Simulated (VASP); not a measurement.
# Ga2As5 (R-3m) in VASP: a series of runs

Runs on Ga2As5. Level: PBE. Tasks: single point, relaxation of cell and atoms.

All numbers are computed with VASP 6.6.1; they aren't measurements. Logs are shortened: lines on timing, memory, paths and dates and some standing lists are left out, and cuts for length are marked.

### 1 The cell of the first run

The structure is trigonal, space group R-3m (No. 166). Conventional cell: a = 3.846 Å, b = 3.846 Å, c = 34.960 Å, α = 90.00°, β = 90.00°, γ = 120.00°. Ga (site symmetry 3m) has 9 As at 2.64 to 4.00 Å and 9 Ga at 3.60 to 3.85 Å within 4.1 Å. As (site symmetry 3m) has 3 As at 2.58 Å and 3 Ga at 3.00 Å within 3.4 Å. Within 3.5 Å of As (site symmetry -3m) lie 6 Ga at 2.64 Å. Within 3.4 Å of As (site symmetry 3m) lie 6 As at 2.58 to 3.09 Å.

### 2 Single point, PBE

Contents of INCAR:

```
PREC = Accurate
ENCUT = 520
EDIFF = 1E-6
ISMEAR = 0
SIGMA = 0.1
LREAL = False
LASPH = True
NELM = 100
ALGO = Normal
ISIF = 2
LWAVE = False
LCHARG = False
GGA = PE
NBANDS = 34
```

Contents of KPOINTS:

```
regular mesh
0
Gamma
  12 12 12
```

Contents of POSCAR:

```
Ga2As5
1.0
    1.9232260967      1.1103751047     11.6533136139
   -1.9232260967      1.1103751047     11.6533136139
    0.0000000000     -2.2207502093     11.6533136139
Ga As
2 5
Direct
    0.7072654564      0.7072654564      0.7072654564
    0.2927345436      0.2927345436      0.2927345436
    0.4314938545      0.4314938545      0.4314938545
    0.5685061455      0.5685061455      0.5685061455
    0.0000000000      0.0000000000      0.0000000000
    0.1358768067      0.1358768067      0.1358768067
    0.8641231933      0.8641231933      0.8641231933
```

Potentials or basis: VASP PAW PBE potentials, release 64 (Ga_d, As).

On the command line:

```console
$ cat potpaw_PBE.64/Ga_d/POTCAR potpaw_PBE.64/As/POTCAR > POTCAR
$ mpirun -np 1 vasp_std > vasp.out
```

OUTCAR:

```text
PREC = Accurate
   ENCUT = 520
   EDIFF = 1E-6
   ISMEAR = 0
   LREAL = False
   LASPH = True
   NELM = 100
   ISIF = 2
   GGA = PE

 ion  position               nearest neighbor table
   1  0.707  0.707  0.707-   5 2.64   5 2.64   5 2.64
   2  0.293  0.293  0.293-   5 2.64   5 2.64   5 2.64
   3  0.431  0.431  0.431-   6 2.58   6 2.58   6 2.58
   4  0.569  0.569  0.569-   7 2.58   7 2.58   7 2.58
   5  0.000  0.000  0.000-   1 2.64   1 2.64   2 2.64   2 2.64   1 2.64   2 2.64
   6  0.136  0.136  0.136-   3 2.58   3 2.58   3 2.58
   7  0.864  0.864  0.864-   4 2.58   4 2.58   4 2.58

  LATTYP: Found a trigonal (rhomboedric) cell.
 ALAT       =    11.8630286890
 COS(alpha) =     0.9474346548

  Lattice vectors:

 A1 = (   1.9232260967,   1.1103751047,  11.6533136139)
 A2 = (  -1.9232260967,   1.1103751047,  11.6533136139)
 A3 = (   0.0000000000,  -2.2207502093,  11.6533136139)

Analysis of symmetry for initial positions (statically):
=====================================================================
 Subroutine PRICEL returns:
 Original cell was already a primitive cell.

 Routine SETGRP: Setting up the symmetry group for a
 trigonal (rhombohedral) supercell.

 Subroutine GETGRP returns: Found 12 space group operations
 (whereof 12 operations were pure point group operations)
 out of a pool of 12 trial point group operations.

The static configuration has the point symmetry D_3d.

Analysis of symmetry for dynamics (positions and initial velocities):
=====================================================================
 Subroutine PRICEL returns:
 Original cell was already a primitive cell.

 Routine SETGRP: Setting up the symmetry group for a
 trigonal (rhombohedral) supercell.

 Subroutine GETGRP returns: Found 12 space group operations
 (whereof 12 operations were pure point group operations)
 out of a pool of 12 trial point group operations.

The dynamic configuration has the point symmetry D_3d.

 Subroutine INISYM returns: Found 12 space group operations
 (whereof 12 operations are pure point group operations),
 and found     1 'primitive' translations

----------------------------------------------------------------------------------------

                                     Primitive cell

  volume of cell :     149.3141

  direct lattice vectors                    reciprocal lattice vectors
     1.923226097  1.110375105 11.653313614     0.259979833  0.150099427  0.028604167
    -1.923226097  1.110375105 11.653313614    -0.259979833  0.150099427  0.028604167
     0.000000000 -2.220750209 11.653313614     0.000000000 -0.300198853  0.028604167

  length of vectors
    11.863028689 11.863028689 11.863028689     0.301558535  0.301558535  0.301558535

  position of ions in fractional coordinates (direct lattice)
     0.707265456  0.707265456  0.707265456
     0.292734544  0.292734544  0.292734544
     0.431493854  0.431493854  0.431493854
     0.568506146  0.568506146  0.568506146
     0.000000000  0.000000000  0.000000000
     0.135876807  0.135876807  0.135876807
     0.864123193  0.864123193  0.864123193

  ion indices of the primitive-cell ions
   primitive index   ion index
                 1           1
                 2           2
                 3           3
                 4           4
                 5           5
                 6           6
                 7           7

----------------------------------------------------------------------------------------

 KPOINTS: regular mesh

Automatic generation of k-mesh.
 Grid dimensions read from file:
 generate k-points for:   12   12   12

 Generating k-lattice:

  Cartesian coordinates                     Fractional coordinates (reciprocal lattice)
     0.021664986  0.012508286  0.002383681     0.083333333 -0.000000000 -0.000000000
    -0.021664986  0.012508286  0.002383681    -0.000000000  0.083333333 -0.000000000
     0.000000000 -0.025016571  0.002383681     0.000000000  0.000000000  0.083333333

  Length of vectors
     0.025129878  0.025129878  0.025129878

  Shift w.r.t. Gamma in fractional coordinates (k-lattice)
     0.000000000  0.000000000  0.000000000

 Subroutine IBZKPT returns following result:
 ===========================================

 Found    189 irreducible k-points:

 Following reciprocal coordinates:
            Coordinates               Weight
  0.000000  0.000000  0.000000      1.000000
  0.083333  0.000000  0.000000      6.000000
  0.166667  0.000000  0.000000      6.000000
  0.250000  0.000000  0.000000      6.000000
  0.333333  0.000000  0.000000      6.000000
  0.416667  0.000000  0.000000      6.000000
[... 16 lines left out ...]
  0.500000  0.166667  0.000000     12.000000
 -0.416667  0.166667  0.000000     12.000000
 [... further k-points ...]
   k-points           NKPTS =    189   k-points in BZ     NKDIM =    189   number of bands    NBANDS=     34
   number of dos      NEDOS =    301   number of ions     NIONS =      7
   total plane-waves  NPLWV = 729000
   dimension x,y,z NGX =    90 NGY =   90 NGZ =   90
   dimension x,y,z NGXF=   180 NGYF=  180 NGZF=  180
   ions per type =               2   5
   NGX,Y,Z   is equivalent  to a cutoff of  12.61, 12.61, 12.61 a.u.
   NGXF,Y,Z  is equivalent  to a cutoff of  25.22, 25.22, 25.22 a.u.
 SYSTEM =  unknown system
   PREC   = accura    normal or accurate (medium, high low for compatibility)
   ISTART =      0    job   : 0-new  1-cont  2-samecut
   ICHARG =      2    charge: 1-file 2-atom 10-const
   ISPIN  =      1    spin polarized calculation?
   LNONCOLLINEAR =      F non collinear calculations
   LSORBIT =      F    spin-orbit coupling
   LASPH  =      T    aspherical Exc in radial PAW
   ENCUT  =  520.0 eV  38.22 Ry    6.18 a.u.  22.06 22.06 22.06*2*pi/ulx,y,z
   NELM   =    100;   NELMIN=  2; NELMDL= -5     # of ELM steps
   EDIFF  = 0.1E-05   stopping-criterion for ELM
   LREAL  =      F    real-space projection
   EDIFFG = 0.1E-04   stopping-criterion for IOM
   NSW    =      0    number of steps for IOM
   IBRION =     -1    ionic relax: 0-MD 1-quasi-New 2-CG
   NFREE  =      0    steps in history (QN), initial steepest desc. (CG)
   ISIF   =      2    stress and relaxation
   ISYM   =      2    0-nonsym 1-usesym 2-fastsym
   POTIM  = 0.5000    time-step for ionic-motion
   TEBEG  =    0.0;   TEEND  =   0.0 temperature during run
   PSTRESS=    0.0 pullay stress
   NELECT =      51.0000    total number of electrons
   NUPDOWN=      -1.0000    fix difference up-down
   EMIN   =  10.00;   EMAX   =-10.00  energy-range for DOS
   EFERMI =   0.00;   METHOD = LEGACY
   ISMEAR =     0;   SIGMA  =   0.10  broadening in eV -4-tet -1-fermi 0-gaus
   EFERMI_NEDOS =   21; number of points for ismear=-14 and -15
   IALGO  =     38    algorithm
   IMIX   =      4    mixing-type and parameters
     AMIX     =   0.40;   BMIX     =  1.00
     AMIX_MAG =   1.60;   BMIX_MAG =  1.00
  volume/ion in A,a.u.               =      21.33       143.95
  Fermi-wavevector in a.u.,A,eV,Ry     =   1.144365  2.162537 17.817805  1.309572
  Thomas-Fermi vector in A             =   2.281057
   LORBIT       =      0    0 simple, 1 ext, 2 COOP (PROOUT), +10 PAW based schemes
   GGA     = PE    functional components
   LHFCALC =     F    Hartree Fock is set to
   AEXX    =    0.0000 exact exchange contribution
   IVDW    =     0    specifies the selected vdW correction
   LEPSILON=     F    determine dielectric tensor
   LRPA    =     F    only Hartree local field effects (RPA)
 non-spin polarized calculation
 Gauss-broadening in eV      SIGMA  =   0.10
  energy-cutoff  :      520.00
  volume of cell :      149.31
 maximum number of plane-waves:      4050
 NGX is ok and might be reduce to    90

 number of electron      50.9999995 magnetization

 Free energy of the ion-electron system (eV)
  ---------------------------------------------------
  ext. energy  EPLUGINS =         0.00000000
  ---------------------------------------------------
  free energy    TOTEN  =       -29.23599827 eV

  energy without entropy =      -29.22463592  energy(sigma->0) =      -29.23031709

 E-fermi :   4.9519     XC(G=0): -10.1072

 val. band max:        4.9416645057   @ k =   0.3333   0.1667   0.1667
 cond. band min:       4.9570598853   @ k =  -0.4167   0.3333   0.1667
 fundamental gap:      0.0153953797
 Fermi energy:         4.9519321702

 k-point     1 :       0.0000    0.0000    0.0000
  band No.  band energies     occupation
      1      -9.7842      2.00000
      2      -9.7842      2.00000
      3      -9.7576      2.00000
      4      -9.7576      2.00000
      5      -9.7552      2.00000
      6      -9.7477      2.00000
[... 26 lines left out ...]
     33       8.4218      0.00000
     34       8.4357      0.00000

 k-point     2 :       0.0833    0.0000    0.0000
  band No.  band energies     occupation
      1      -9.7928      2.00000
      2      -9.7829      2.00000
      3      -9.7625      2.00000
      4      -9.7572      2.00000
      5      -9.7523      2.00000
      6      -9.7458      2.00000
[... 26 lines left out ...]
     33       8.7112      0.00000
     34       8.8921      0.00000

 k-point     3 :       0.1667    0.0000    0.0000
  band No.  band energies     occupation
      1      -9.8152      2.00000
      2      -9.7803      2.00000
      3      -9.7696      2.00000
      4      -9.7558      2.00000
      5      -9.7527      2.00000
      6      -9.7418      2.00000
[... 26 lines left out ...]
     33       8.8574      0.00000
     34       9.2537      0.00000
[... 704 lines left out ...]
 k-point    23 :       0.5000    0.1667    0.0000
  band No.  band energies     occupation
      1      -9.8860      2.00000
      2      -9.7909      2.00000
      3      -9.7778      2.00000
      4      -9.7559      2.00000
      5      -9.7548      2.00000
      6      -9.7424      2.00000
[... 26 lines left out ...]
     33       9.1947      0.00000
     34       9.8974      0.00000

 k-point    24 :      -0.4167    0.1667    0.0000
  band No.  band energies     occupation
      1      -9.8910      2.00000
      2      -9.7866      2.00000
      3      -9.7843      2.00000
      4      -9.7565      2.00000
      5      -9.7544      2.00000
      6      -9.7408      2.00000
[... 26 lines left out ...]
     33       9.1837      0.00000
     34       9.6294      0.00000

 [... further k-points ...]

------------------------ aborting loop because EDIFF is reached ----------------------------------------

  FORCE on cell =-STRESS in cart. coord.  units (eV):
  Direction    XX          YY          ZZ          XY          YZ          ZX
  --------------------------------------------------------------------------------------
  -------------------------------------------------------------------------------------
  Total        0.1894524      0.1894524      0.1742173      0.0000000      0.0000000      0.0000000
  in kB        2.0328712      2.0328712      1.8693955      0.0000000      0.0000000      0.0000000
  external PRESSURE =       1.9783793 kB  Pullay stress =       0.0000000 kB

 VOLUME and BASIS-vectors are now :
 -----------------------------------------------------------------------------
  energy-cutoff  :      520.00
  volume of cell :      149.31
      direct lattice vectors                 reciprocal lattice vectors
     1.923226097  1.110375105 11.653313614     0.259979833  0.150099427  0.028604167
    -1.923226097  1.110375105 11.653313614    -0.259979833  0.150099427  0.028604167
     0.000000000 -2.220750209 11.653313614     0.000000000 -0.300198853  0.028604167

 POSITION                                       TOTAL-FORCE (eV/Angst)
 -----------------------------------------------------------------------------------
      0.00000      0.00000     24.72596         0.000000      0.000000      0.016818
      0.00000      0.00000     10.23398         0.000000     -0.000000     -0.016818
      0.00000      0.00000     15.08500         0.000000     -0.000000     -0.035707
      0.00000      0.00000     19.87494         0.000000      0.000000      0.035707
      0.00000      0.00000      0.00000         0.000000     -0.000000     -0.000000
      0.00000      0.00000      4.75025         0.000000      0.000000      0.030223
      0.00000      0.00000     30.20970         0.000000     -0.000000     -0.030223
 -----------------------------------------------------------------------------------
    total drift:                                0.000000      0.000000     -0.000000

  FREE ENERGIE OF THE ION-ELECTRON SYSTEM (eV)
  ---------------------------------------------------
  free  energy   TOTEN  =       -29.2359982694 eV

  energy  without entropy=      -29.2246359156  energy(sigma->0) =      -29.23031709
```

Wall time 84 min (1 thread of Intel Xeon 6975P-C (Granite Rapids), shared host); peak memory 1.8 GiB.

Results:

```
Free energy            : -29.2360 eV
Pressure               : 0.2 GPa
Largest force          : 0.036 eV/Å
Band gap on the k mesh : zero (an odd number of electrons rules out a gap without spin polarisation)
```

Forces in eV/Å, atoms in the order of the input:
```
Ga   0.000  0.000  0.017
Ga   0.000  0.000 -0.017
As   0.000  0.000 -0.036
As   0.000  0.000  0.036
As   0.000  0.000  0.000
As   0.000  0.000  0.030
As   0.000  0.000 -0.030
```

Caveat: an odd number of electrons without spin polarisation forces a metal; a magnetic or distorted state may lie lower.

### 3 Relaxation of cell and atoms, PBE

This run uses another cell than the first one, of 23.85 Å³/atom.

Contents of INCAR:

```
SYSTEM = Ga2As5
PREC     = Accurate       ! precision mode
ENCUT    = 510            ! plane-wave cutoff, eV
EDIFF    = 1E-7           ! SCF threshold, eV
ISMEAR   = 0              ! smearing method
SIGMA    = 0.2            ! smearing width, eV
LREAL    = .FALSE.        ! projectors in reciprocal space
LASPH    = .TRUE.         ! aspherical terms in the spheres
NELM     = 120            ! most SCF steps
ALGO     = Normal         ! electronic algorithm
ISIF     = 3              ! what is computed and relaxed
LWAVE    = .FALSE.        ! write WAVECAR
LCHARG   = .FALSE.        ! write CHGCAR
GGA      = PE             ! functional
IBRION   = 2              ! ionic algorithm
NSW      = 36             ! ionic steps
EDIFFG   = -0.08          ! ionic threshold
GGA_COMPAT= .FALSE.      
NELMIN   = 4
```

Contents of KPOINTS:

```
regular mesh
0
G
  3 3 3
  0 0 0
```

Contents of POSCAR:

```
Ga2As5
1.0
    3.0870153800      1.7822891600      5.0563569300
   -3.0870153800      1.7822891600      5.0563569300
    0.0000000000     -3.5645783200      5.0563569300
Ga As
2 5
Direct
    0.5000000000      0.5000000000      0.5000000000
    0.0000000000      0.0000000000      0.0000000000
    0.0000000000      0.0000000000      0.5000000000
    0.5000000000      0.0000000000      0.0000000000
    0.0000000000      0.5000000000      0.0000000000
    0.3710482000      0.3710482000      0.3710482000
    0.6289518000      0.6289518000      0.6289518000
```

Potentials or basis: VASP PAW PBE potentials, release 64 (Ga_d, As_d).

On the command line:

```console
$ cat potpaw_PBE.64/Ga_d/POTCAR potpaw_PBE.64/As_d/POTCAR > POTCAR
$ mpirun -np 1 vasp_std > vasp.out
```

Run time: 19 min. Hardware: 1 thread of AMD EPYC 7R43 (Zen 3), shared host; peak memory 0.32 GiB.

The run converged. Its results:

| Item | Value |
| --- | --- |
| Free energy | -26.2979 eV |
| Relaxed volume | 20.67 Å³/atom |
| Relaxed cell | a = 6.226 Å, b = 6.226 Å, c = 6.226 Å, α = 53.49°, β = 53.49°, γ = 53.49° |
| Space group after relaxing (to 0.1 Å) | R-3m (No. 166) |
| Energy gained by relaxing | 639.5 meV/atom |
| Ionic steps | 14 |
| Pressure after relaxing | 0.3 GPa |
| Largest force after relaxing | 0.036 eV/Å |
| Band gap on the k mesh | zero (an odd number of electrons rules out a gap without spin polarisation) |

Forces on the atoms (eV/Å):
```
Ga   0.000  0.000  0.000
Ga   0.000  0.000  0.000
As   0.000  0.000  0.000
As   0.000  0.000  0.000
As   0.000  0.000  0.000
As   0.000  0.000 -0.036
As   0.000  0.000  0.036
```

Stress tensor (GPa, compression positive):
```
0.29 0.00 0.00
0.00 0.29 0.00
0.00 0.00 0.43
```

The path:
| step | energy change (eV) | largest force (eV/Å) | pressure (GPa) | volume (Å³) |
| --- | --- | --- | --- | --- |
| 1 | 0.0000 | 9.1881 | 5.86 | 166.92 |
| 2 | -2.8737 | 0.2848 | -8.22 | 185.43 |
| 3 | -3.0224 | 0.6593 | -6.65 | 177.80 |
| 4 | -3.8557 | 1.0625 | -2.77 | 155.55 |
| 5 | -4.0048 | 1.2194 | 0.76 | 144.89 |
| 6 | -4.0057 | 1.2374 | 1.35 | 143.52 |
| 7 | -4.1601 | 0.9556 | 1.38 | 142.23 |
| 8 | -4.3035 | 0.2735 | 2.49 | 139.48 |
| 9 | -4.4138 | 0.2222 | -1.27 | 147.95 |
| 10 | -4.4138 | 0.2212 | -1.36 | 148.20 |
| 11 | -4.4720 | 0.1142 | -0.66 | 146.90 |
| 12 | -4.4733 | 0.1063 | -0.53 | 146.71 |
| 13 | -4.4734 | 0.1051 | -0.48 | 146.64 |
| 14 | -4.4766 | 0.0363 | 0.34 | 144.66 |

Final structure:
```
CELL_PARAMETERS angstrom
2.80184 1.61764 5.31955
-2.80184 1.61764 5.31955
0.00000 -3.23529 5.31955
ATOMIC_POSITIONS crystal
Ga 0.50000 0.50000 0.50000
Ga 0.00000 0.00000 0.00000
As 0.00000 0.00000 0.50000
As 0.50000 0.00000 0.00000
As 0.00000 0.50000 0.00000
As 0.32487 0.32487 0.32487
As 0.67513 0.67513 0.67513
```

Levels at points of the mesh, in eV from the Fermi level:
```
           k point  band 47  band 48  band 49  band 50  band 51  band 52  band 53  band 54
(0.00, 0.00, 0.00)    -2.76    -2.76    -2.49    -2.49     1.25     1.34     2.23     2.23
```

Caveat: the k points lie up to 0.45 Å⁻¹ apart in the final cell, too coarse for converged energies and pressures of a metal; an odd number of electrons without spin polarisation forces a metal; a magnetic or distorted state may lie lower; the relaxation stopped at a loose force limit of 0.08 eV/Å, so its end isn't a converged minimum.

[end of part 1 of 2]

The gap in the log of VASP goes by the Fermi energy; the results here count the filled bands.